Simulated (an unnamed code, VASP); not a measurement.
**CuO: VASP beside the unnamed code**

The input POSCAR:

```
CuO
1.0
    1.9909680000     -2.1535500000      0.0000000000
    1.9909680000      2.1535500000      0.0000000000
    0.0000000000      0.0000000000      5.1559280000
Cu O
2 2
Direct
    0.5000000000      0.0000000000      0.0000000000
    0.0000000000      0.5000000000      0.5000000000
    0.5000000000      0.5000000000      0.2500000000
    0.5000000000      0.5000000000      0.7500000000
```

INCAR.step1

```
SYSTEM = CuO
  PREC = Accurate
  ENCUT = 520
  ISMEAR = -1
  SIGMA = 0.05
  LREAL = .False.
  LASPH = .True.
  NELM = 150
  LMAXMIX = 4
  LDAU = .True.
  LDAUTYPE = 2
  LDAUL = 2 -1
  LDAUU = 4.5 0
  LDAUJ = 0 0
  NBANDS = 25
  GGA = PE
  ALGO = Normal
  EDIFF = 1E-4
  LWAVE = .True.
  LCHARG = .False.
```

INCAR.step2

```
SYSTEM = CuO
  PREC = Accurate
  ENCUT = 520
  EDIFF = 1E-6
  ISMEAR = -1
  SIGMA = 0.05
  LREAL = .False.
  LASPH = .True.
  NELM = 150
  ALGO = Normal
  ISIF = 2
  LWAVE = .False.
  LCHARG = .False.
  LMAXMIX = 4
  LDAU = .True.
  LDAUTYPE = 2
  LDAUL = 2 -1
  LDAUU = 4.5 0
  LDAUJ = 0 0
  LDAUPRINT = 1
  METAGGA = R2SCAN
  LMIXTAU = .True.
  NBANDS = 25
  ISTART = 1
```

The input KPOINTS:

```
regular mesh
0
Gamma
  9 9 5
  0 0 0
```

input.yaml

```yaml
crystal:
  lattice:
    - [1.990968, -2.15355, 0.0]
    - [1.990968, 2.15355, 0.0]
    - [0.0, 0.0, 5.155928]
  atoms:
    - { symbol: Cu, position: [0.5, 0.0, 0.0] }
    - { symbol: Cu, position: [0.0, 0.5, 0.5] }
    - { symbol: O, position: [0.5, 0.5, 0.25] }
    - { symbol: O, position: [0.5, 0.5, 0.75] }
hamiltonian:
  xc: r2scan
  pseudopotentials: { kind: paw }
  hubbard: { sites: [{ species: Cu, l: d, u_eff: 4.5 }] }
kpoints:
  mp_grid: { grid: [9, 9, 5] }
  band_path:
    path:
      - [[0.0, 0.0, 0.0], [0.463677429, 0.463677429, 0.0], [0.0, 0.5, 0.0], [0.0, 0.5, 0.5], [0.463677429, 0.463677429, 0.5], [0.0, 0.0, 0.5], [0.0, 0.0, 0.0], [-0.5, 0.5, 0.0], [-0.463677429, 0.536322571, 0.0], [-0.463677429, 0.536322571, 0.5], [-0.5, 0.5, 0.5], [-0.5, 0.5, 0.0]]
      - [[0.0, 0.0, 0.5], [-0.5, 0.5, 0.5]]
    npoints: 14
scf:
  occupations: { method: fermi_dirac, width: 0.05 }
  n_extra_bands: 10
output:
  forces: true
  stress: true
  eigenvalues: true
  fatbands: false
  write_density: true
  write_potential: true
  elf: true
  volumetric_format: npy
```

Alike in both runs: functional r2SCAN; k mesh 9 × 9 × 5; occupations fermi-dirac, width 0.05 eV; no spin polarisation; Hubbard terms Cu d U = 4.5 eV.

|  | VASP | unnamed code |
| --- | --- | --- |
| version | VASP 6.6.1 | unnamed code |
| potentials or method | VASP PAW PBE potentials, release 64 (Cu, O) | unnamed-code PAW |
| plane-wave cutoff (eV) | 520 | 500 |
| valence electrons in the cell | 34 | 50 |
| task | single point | band structure |

|  | VASP | unnamed code | unnamed code less VASP |
| --- | --- | --- | --- |
| gap on the k mesh at the Fermi level (eV) | none | none | - |
| pressure (GPa) | -6.3 | -2.7 | +3.59 |
| traceless stress, the component that is largest in VASP (GPa) | 0.73 | 0.35 | -0.379 |

VASP's potentials were made for PBE, not for r2SCAN. The programs project onto different local orbitals, so the same U acts differently, and such runs can settle in different states. A gap of «none» marks a metal or a gap that the smearing closes. VASP's potentials hold 34 valence electrons a cell and the unnamed code's 50, so a difference there can come from the potentials and not from the codes.

Cost of the runs:

- unnamed code: 16 s of wall time on 2 threads of an Arm Neoverse V2, started by `dft run input.yaml --threads 2 --pin off --max-ram 5632MiB --backend cpu --events-out ev --progress --plain --runs-dir out`.

Each time is that of a single run on a shared host, so it is rough. A run may also have computed things that aren't shown. The unnamed code was a development build.
